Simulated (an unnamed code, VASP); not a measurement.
**One calculation of HfWS4, two programs**

```xyz
6
Lattice="6.3387 0.0000 0.0000 -3.1694 5.4895 0.0000 0.0000 0.0000 3.2278" Properties=species:S:1:pos:R:3 pbc="T T T"
Hf    3.1694    1.8298    0.0000
W     0.0000    0.0000    0.0000
S     0.0000    3.6597    0.0000
S     1.6406    4.6069    1.6139
S    -1.6406    4.6069    1.6139
S     0.0000    1.7652    1.6139
```

Change from the starting cell: species swapped into the PrCu4Pd type (P-6m2, No. 187).

Alike in both runs: functional PBE; k mesh 3 × 3 × 6; occupations gaussian, width 0.1 eV; no spin polarisation.

The unnamed code relaxed the structure, and its values are those at the end. VASP's run is a single point on that final structure, the one shown.

```csv
,VASP,unnamed code
version,VASP 6.6.1,unnamed code
potentials or method,"VASP PAW PBE potentials, release 64 (Hf_pv, W_sv, S)","scalar-relativistic, plane waves, PAW"
plane-wave cutoff (eV),520,420
valence electrons in the cell,48,64
```

The unnamed code gave:

| Property | Result |
| --- | --- |
| gap on the k mesh at the Fermi level (eV) | none |
| pressure (GPa) | -0.2 |
| rms of the force components (eV/Å) | 0.003 |

Q: Estimate VASP's values.

A: gap on the k mesh at the Fermi level (eV): none; pressure (GPa): -0.3; rms of the force components (eV/Å): 0.003.

A gap of «none» marks a metal or a gap that the smearing closes. VASP's potentials hold 48 valence electrons a cell and the unnamed code's 64, so a difference there can come from the potentials and not from the codes.

The k mesh is coarse, so the values compare programs but aren't converged. Neither program's run includes spin-orbit coupling.

How long it took:

|  | unnamed code | VASP |
| --- | --- | --- |
| wall time | 56 s | not given |
| run on | 1 thread | 1 core |
| processor | Intel Xeon at 2.5 GHz (Skylake/Cascade Lake) | Intel Xeon Platinum 8375C (Ice Lake) |
| launch command | `dft run input.yaml --threads 1 --pin off --max-ram 2560MiB --backend cpu --events-out ev --progress --plain --runs-dir out` | `mpirun -np 1 vasp_std > vasp.out` |

Each run was timed once on a host shared with other jobs, which can slow it. The unnamed code's time covers its whole relaxation, of 3 steps. The unnamed code was a development build.
